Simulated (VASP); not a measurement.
Wanted: the native input for a VASP 6.6.1 run.

```yaml
Task: relaxation of cell and atoms
Functional: r2SCAN
Potentials_or_basis: VASP PAW PBE potentials, release 64 (Hf_pv, La)
Cutoff: 550 eV
k_mesh: 5 × 5 × 5
Occupations: fermi-dirac, width 0.05 eV
Spin: no spin polarisation
Target_pressure: 20 GPa
Dipole_correction: no
Further_INCAR_settings: ALGO = Normal; EDIFF = 1e-07; IBRION = 2; EDIFFG = -0.01; NSW = 60; ISIF = 3
```

The system is La3Hf.

```
Hf La
1.0
     5.04513    0.00000    0.00000
     0.00000    5.04513    0.00000
     0.00000    0.00000    5.04513
Hf La
1 3
Cartesian
  0.0000 0.0000 0.0000
  2.5226 2.5226 0.0000
  2.5226 0.0000 2.5226
  0.0000 2.5226 2.5226
```

These files were run (other wordings do the same):

POSCAR

```
La3Hf
1.0
    5.0451320000      0.0000000000      0.0000000000
    0.0000000000      5.0451320000      0.0000000000
    0.0000000000      0.0000000000      5.0451320000
Hf La
1 3
Direct
    0.0000000000      0.0000000000      0.0000000000
    0.5000000000      0.5000000000      0.0000000000
    0.5000000000      0.0000000000      0.5000000000
    0.0000000000      0.5000000000      0.5000000000
```

INCAR.step1

```
SYSTEM = La3Hf
  ALGO = Normal
  EDIFF = 1E-5
  EDIFFG = -0.005
  ENCUT = 550
  GGA = PE
  GGA_COMPAT = .FALSE.
  IBRION = 2
  ISIF = 3
  ISMEAR = -1
  LASPH = .TRUE.
  LCHARG = .FALSE.
  LMAXMIX = 6
  LREAL = .FALSE.
  LWAVE = .TRUE.
  NELM = 200
  NELMIN = 4
  NSW = 100
  PREC = Accurate
  SIGMA = 0.05
```

INCAR.step2

```
SYSTEM = La3Hf
  ALGO = Normal
  EDIFF = 1E-7
  EDIFFG = -0.01
  ENCUT = 550
  GGA_COMPAT = .FALSE.
  IBRION = 2
  ISIF = 3
  ISMEAR = -1
  ISTART = 1
  LASPH = .TRUE.
  LCHARG = .FALSE.
  LMAXMIX = 6
  LMIXTAU = .TRUE.
  LREAL = .FALSE.
  LWAVE = .FALSE.
  METAGGA = R2SCAN
  NELM = 200
  NELMIN = 4
  NSW = 60
  PREC = Accurate
  PSTRESS = 200.0
  SIGMA = 0.05
```

KPOINTS

```
k-points
0
G
  5 5 5
  0 0 0
```

Potentials or basis: VASP PAW PBE potentials, release 64 (Hf_pv, La).

The run is started by

```console
$ cat potpaw_PBE.64/Hf_pv/POTCAR potpaw_PBE.64/La/POTCAR > POTCAR
$ cp INCAR.step1 INCAR
$ mpirun -np 1 vasp_std > vasp.out
$ cp INCAR.step2 INCAR
$ mpirun -np 1 vasp_std > vasp.out
```

Results of the run:

| Item | Value |
| --- | --- |
| Relaxed volume | 23.20 Å³/atom |
| Relaxed cell | a = 4.527 Å, b = 4.527 Å, c = 4.527 Å, α = 90.00°, β = 90.00°, γ = 90.00° |
| Space group after relaxing (to 0.1 Å) | Pm-3m (No. 221) |
| Energy change on relaxing (the run minimises the enthalpy) | +429.6 meV/atom |
| Ionic steps | 8 |
| Pressure after relaxing | 19.9 GPa |
| Band gap on the k mesh | zero (an odd number of electrons rules out a gap without spin polarisation) |

Caveat: the cell is relaxed towards a set pressure, so the run minimises the enthalpy, not the energy; the volume moved by over 15 % at a fixed basis, so the end points are rough; the PAW data sets were made with another functional, which shifts forces and pressure a little; spin-orbit coupling is left out, which moves the levels of the heavy elements.

Wall time 23 min on 1 thread of Oxide Virtual Turin-like Processor, on a shared host, peak memory 0.26 GiB.
